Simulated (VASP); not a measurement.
The system is Na2GaCl3.

```
Na Ga Cl
1.0
     4.81396    0.00000    0.00000
     0.00000    4.81396    0.00000
     0.00000    0.00000    6.57141
Na Ga Cl
2 1 3
Direct
  0.00000 0.50000 0.48450
  0.50000 0.00000 0.51550
  0.00000 0.00000 0.00000
  0.50000 0.50000 0.69831
  0.50000 0.50000 0.30169
  0.50000 0.50000 0.00000
```

The cell was generated, and may not be a known phase.

```yaml
Program: VASP 6.6.1
Task: relaxation of cell and atoms
Functional: PBE
Potentials_or_basis: VASP PAW PBE potentials, release 64 (Na_pv, Ga_d, Cl)
Cutoff: 500 eV
k_mesh: 3 × 3 × 2
Occupations: gaussian, width 0.15 eV
Spin: no spin polarisation
```

At the start: pressure 11.1 GPa; volume 25.38 Å³/atom.

Q: Where does the relaxation end?

A: Over 12 steps the energy falls by 1137.1 meV/atom and the volume is 30.64 Å³/atom (+20.7 %); space group P-4m2 (No. 115, to 0.1 Å) before and after.

Step by step:
| step | energy change (eV) | largest force (eV/Å) | pressure (GPa) | volume (Å³) |
| --- | --- | --- | --- | --- |
| 1 | 0.0000 | 3.2742 | 11.08 | 152.29 |
| 2 | -4.2303 | 0.3783 | 1.35 | 192.45 |
| 3 | -5.0767 | 0.3997 | 0.26 | 213.94 |
| 4 | -5.6076 | 0.7654 | -2.26 | 259.31 |
| 5 | -5.6338 | 0.7905 | -1.98 | 254.00 |
| 6 | -6.2641 | 0.1237 | -2.81 | 236.84 |
| 7 | -6.3593 | 0.0589 | -3.16 | 229.84 |
| 8 | -6.7489 | 0.6702 | 0.26 | 190.47 |
| 9 | -6.7499 | 0.6296 | 0.06 | 192.07 |
| 10 | -6.7925 | 0.3654 | 0.00 | 189.33 |
| 11 | -6.8176 | 0.0811 | -0.04 | 184.84 |
| 12 | -6.8224 | 0.0785 | 0.19 | 183.82 |

Final structure:
```xyz
6
Lattice="4.2925 0.0000 0.0000 0.0000 4.2925 0.0000 0.0000 0.0000 9.9765" Properties=species:S:1:pos:R:3 pbc="T T T"
Na    0.0000    2.1463    4.8752
Na    2.1463    0.0000    5.1013
Ga    0.0000    4.2925    0.0000
Cl    2.1463    2.1463    6.6264
Cl    2.1463    2.1463    3.3501
Cl    2.1463    2.1463    0.0000
```

Caveat: the k points lie up to 0.49 Å⁻¹ apart in the final cell; the volume moved by over 15 % at a fixed basis, so the end points are rough; the relaxation stopped at a loose force limit of 0.08 eV/Å, so its end isn't a converged minimum.

Run time: the PBE cell relaxation behind this (6 atoms in its input) took 4 min of wall time on one MPI rank of Intel Xeon 8481C. Command: `mpirun -np 1 vasp_std > vasp.out`. The host was shared with other jobs, which can slow a run.
